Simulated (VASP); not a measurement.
# TiN (Fm-3m) in VASP: single point with PBEsol+D3(BJ)

Aim: the single point of TiN with PBEsol+D3(BJ).

All numbers are computed with VASP 6.6.1; they aren't measurements. Logs are shortened: lines on timing, memory, paths and dates and some standing lists are left out, and cuts for length are marked.

## 1. The cell of the first run

It takes space group Fm-3m (No. 225, cubic). The conventional cell has a = 4.170 Å, b = 4.170 Å, c = 4.170 Å, α = 90.00°, β = 90.00°, γ = 90.00°. Ti (site symmetry m-3m) has 6 N at 2.08 Å within 2.8 Å. N (site symmetry m-3m) has 6 Ti at 2.08 Å within 2.8 Å.

## 2. Single point, PBEsol+D3(BJ)

INCAR reads:

```
SYSTEM = TiN
PREC = Accurate ; ENCUT = 600
EDIFF = 1E-6 ; ISMEAR = 0
SIGMA = 0.1 ; LREAL = .FALSE.
LASPH = .TRUE. ; NELM = 120
ALGO = Normal ; ISIF = 2
LWAVE = .FALSE. ; LCHARG = .FALSE.
GGA = PS ; IVDW = 12
NBANDS = 16 ; GGA_COMPAT = .FALSE.
```

KPOINTS reads:

```
Automatic mesh
0
G
  8 8 8
  0 0 0
```

POSCAR reads:

```
TiN
1.0
    0.0000000000      2.0848309094      2.0848309094
    2.0848309094      0.0000000000      2.0848309094
    2.0848309094      2.0848309094      0.0000000000
Ti N
1 1
Direct
    0.0000000000      0.0000000000      0.0000000000
    0.5000000000      0.5000000000      0.5000000000
```

Potentials or basis: VASP PAW PBE potentials, release 64 (Ti_sv, N).

Launch:

```sh
$ cat potpaw_PBE.64/Ti_sv/POTCAR potpaw_PBE.64/N/POTCAR > POTCAR
$ mpirun -np 1 vasp_std > vasp.out
```

OUTCAR:

```text
SYSTEM = TiN
   PREC = Accurate
   ENCUT = 600
   EDIFF = 1E-6
   ISMEAR = 0
   LREAL = .FALSE.
   LASPH = .TRUE.
   NELM = 120
   ISIF = 2
   GGA = PS
   IVDW = 12
 IVDW          = 12

 ion  position               nearest neighbor table
   1  0.000  0.000  0.000-   2 2.08   2 2.08   2 2.08   2 2.08   2 2.08   2 2.08
   2  0.500  0.500  0.500-   1 2.08   1 2.08   1 2.08   1 2.08   1 2.08   1 2.08

  LATTYP: Found a face centered cubic cell.
 ALAT       =     4.1696618188

  Lattice vectors:

 A1 = (   0.0000000000,   2.0848309094,   2.0848309094)
 A2 = (   2.0848309094,   0.0000000000,   2.0848309094)
 A3 = (   2.0848309094,   2.0848309094,   0.0000000000)

Analysis of symmetry for initial positions (statically):
=====================================================================
 Subroutine PRICEL returns:
 Original cell was already a primitive cell.

 Routine SETGRP: Setting up the symmetry group for a
 face centered cubic supercell.

 Subroutine GETGRP returns: Found 48 space group operations
 (whereof 48 operations were pure point group operations)
 out of a pool of 48 trial point group operations.

The static configuration has the point symmetry O_h .

Analysis of symmetry for dynamics (positions and initial velocities):
=====================================================================
 Subroutine PRICEL returns:
 Original cell was already a primitive cell.

 Routine SETGRP: Setting up the symmetry group for a
 face centered cubic supercell.

 Subroutine GETGRP returns: Found 48 space group operations
 (whereof 48 operations were pure point group operations)
 out of a pool of 48 trial point group operations.

The dynamic configuration has the point symmetry O_h .

 Subroutine INISYM returns: Found 48 space group operations
 (whereof 48 operations are pure point group operations),
 and found     1 'primitive' translations

----------------------------------------------------------------------------------------

                                     Primitive cell

  volume of cell :      18.1235

  direct lattice vectors                    reciprocal lattice vectors
     0.000000000  2.084830909  2.084830909    -0.239827603  0.239827603  0.239827603
     2.084830909  0.000000000  2.084830909     0.239827603 -0.239827603  0.239827603
     2.084830909  2.084830909  0.000000000     0.239827603  0.239827603 -0.239827603

  length of vectors
     2.948396147  2.948396147  2.948396147     0.415393594  0.415393594  0.415393594

  position of ions in fractional coordinates (direct lattice)
     0.000000000  0.000000000  0.000000000
[... 79 lines left out ...]
   LREAL  =      F    real-space projection
   EDIFFG = 0.1E-04   stopping-criterion for IOM
   NSW    =      0    number of steps for IOM
   IBRION =     -1    ionic relax: 0-MD 1-quasi-New 2-CG
   NFREE  =      0    steps in history (QN), initial steepest desc. (CG)
   ISIF   =      2    stress and relaxation
   ISYM   =      2    0-nonsym 1-usesym 2-fastsym
   POTIM  = 0.5000    time-step for ionic-motion
   TEBEG  =    0.0;   TEEND  =   0.0 temperature during run
   PSTRESS=    0.0 pullay stress
   NELECT =      17.0000    total number of electrons
   NUPDOWN=      -1.0000    fix difference up-down
   EMIN   =  10.00;   EMAX   =-10.00  energy-range for DOS
   EFERMI =   0.00;   METHOD = LEGACY
   ISMEAR =     0;   SIGMA  =   0.10  broadening in eV -4-tet -1-fermi 0-gaus
   EFERMI_NEDOS =   21; number of points for ismear=-14 and -15
   IALGO  =     38    algorithm
   IMIX   =      4    mixing-type and parameters
     AMIX     =   0.40;   BMIX     =  1.00
     AMIX_MAG =   1.60;   BMIX_MAG =  1.00
  volume/ion in A,a.u.               =       9.06        61.15
  Fermi-wavevector in a.u.,A,eV,Ry     =   1.602545  3.028371 34.941820  2.568151
  Thomas-Fermi vector in A             =   2.699349
   LORBIT       =      0    0 simple, 1 ext, 2 COOP (PROOUT), +10 PAW based schemes
   GGA     = PS    functional components
   LHFCALC =     F    Hartree Fock is set to
   AEXX    =    0.0000 exact exchange contribution
   IVDW    =    12    specifies the selected vdW correction
   LEPSILON=     F    determine dielectric tensor
   LRPA    =     F    only Hartree local field effects (RPA)
 non-spin polarized calculation
 Gauss-broadening in eV      SIGMA  =   0.10
  energy-cutoff  :      600.00
  volume of cell :       18.12
 maximum number of plane-waves:       620
   NGX = 11   NGY = 11   NGZ = 11

 number of electron      16.9999997 magnetization

 Free energy of the ion-electron system (eV)
  ---------------------------------------------------
  ext. energy  EPLUGINS =         0.00000000
  ---------------------------------------------------
  free energy    TOTEN  =       -20.75908936 eV

  energy without entropy =      -20.75064490  energy(sigma->0) =      -20.75486713

 E-fermi :  12.0380     XC(G=0): -13.5089

 val. band max:       12.0317435895   @ k =   0.3750   0.1250   0.0000
 cond. band min:      12.0621600784   @ k =  -0.3750   0.3750   0.1250
 fundamental gap:      0.0304164889
 Fermi energy:        12.0379519551

 k-point     1 :       0.0000    0.0000    0.0000
  band No.  band energies     occupation
      1     -45.5031      2.00000
      2     -21.5421      2.00000
      3     -21.5421      2.00000
      4     -21.5421      2.00000
      5      -5.3419      2.00000
      6       9.9275      2.00000
[... 433 lines left out ...]
      3     -21.8057      2.00000
      4     -21.6753      2.00000
      5      -2.9913      2.00000
      6       4.5946      2.00000
[... 8 lines left out ...]
     15      25.3119      0.00000
     16      26.3772      0.00000

 [... further k-points ...]

------------------------ aborting loop because EDIFF is reached ----------------------------------------

 Edisp (eV)   -0.89271

 E8    (eV) :    -0.5827

  FORCE on cell =-STRESS in cart. coord.  units (eV):
  Direction    XX          YY          ZZ          XY          YZ          ZX
  --------------------------------------------------------------------------------------
  -------------------------------------------------------------------------------------
  Total       0.04106     0.04106     0.04106     0.00000    -0.00000     0.00000
  in kB       3.62969     3.62969     3.62969     0.00000    -0.00000     0.00000
  external pressure =        3.63 kB  Pullay stress =        0.00 kB

 VOLUME and BASIS-vectors are now :
 -----------------------------------------------------------------------------
  energy-cutoff  :      600.00
  volume of cell :       18.12
      direct lattice vectors                 reciprocal lattice vectors
     0.000000000  2.084830909  2.084830909    -0.239827603  0.239827603  0.239827603
     2.084830909  0.000000000  2.084830909     0.239827603 -0.239827603  0.239827603
     2.084830909  2.084830909  0.000000000     0.239827603  0.239827603 -0.239827603

 POSITION                                       TOTAL-FORCE (eV/Angst)
 -----------------------------------------------------------------------------------
      0.00000      0.00000      0.00000         0.000000      0.000000     -0.000000
      2.08483      2.08483      2.08483         0.000000      0.000000      0.000000
 -----------------------------------------------------------------------------------
    total drift:                                0.000000     -0.000000     -0.000000

  FREE ENERGIE OF THE ION-ELECTRON SYSTEM (eV)
  ---------------------------------------------------
  free  energy   TOTEN  =       -21.6518005791 eV

  energy  without entropy=      -21.6433561215  energy(sigma->0) =      -21.64757835
```

stdout:

```text
POSCAR found type information on POSCAR TiN
 POSCAR found :  2 types and       2 ions
 scaLAPACK will be used
 -----------------------------------------------------------------------------
|                                                                             |
|                                                                             |
|     You enforced a specific xc type in the INCAR file but a different       |
|     I HOPE YOU KNOW WHAT YOU ARE DOING!                                     |
|                                                                             |
 -----------------------------------------------------------------------------

 LDA part: xc-table for (Slater+PW92), standard interpolation
 POSCAR, INCAR and KPOINTS ok, starting setup
 FFT: planning ... GRIDC
 FFT: planning ... GRID_SOFT
 FFT: planning ... GRID
 WAVECAR not read
 entering main loop
```

It took 8.6 s on 1 thread of Intel Xeon 8481C, shared host; peak memory 0.15 GiB.

Results:

| Property | Result |
| --- | --- |
| Free energy | -21.6518 eV |
| Pressure | 0.4 GPa |
| Band gap on the k mesh | zero (an odd number of electrons rules out a gap without spin polarisation) |
| Dispersion energy per atom | -0.446 eV |

Levels at points of the mesh, in eV from the Fermi level:
```tsv
k point	band 6	band 7	band 8	band 9	band 10	band 11	band 12	band 13
(0.00, 0.00, 0.00)	-2.11	-2.11	-2.11	-0.69	-0.69	-0.69	0.61	0.61
(0.50, 0.00, 0.00)	-8.46	-5.79	-5.79	1.84	1.84	2.57	6.18	6.18
(0.50, 0.50, 0.00)	-5.98	-3.36	-3.31	-3.31	1.77	2.61	2.61	4.04
```

Caveat: the PAW data sets were made with another functional, which shifts forces and pressure a little; an odd number of electrons without spin polarisation forces a metal; a magnetic or distorted state may lie lower.

The gap in the log of VASP goes by the Fermi energy; the results here count the filled bands.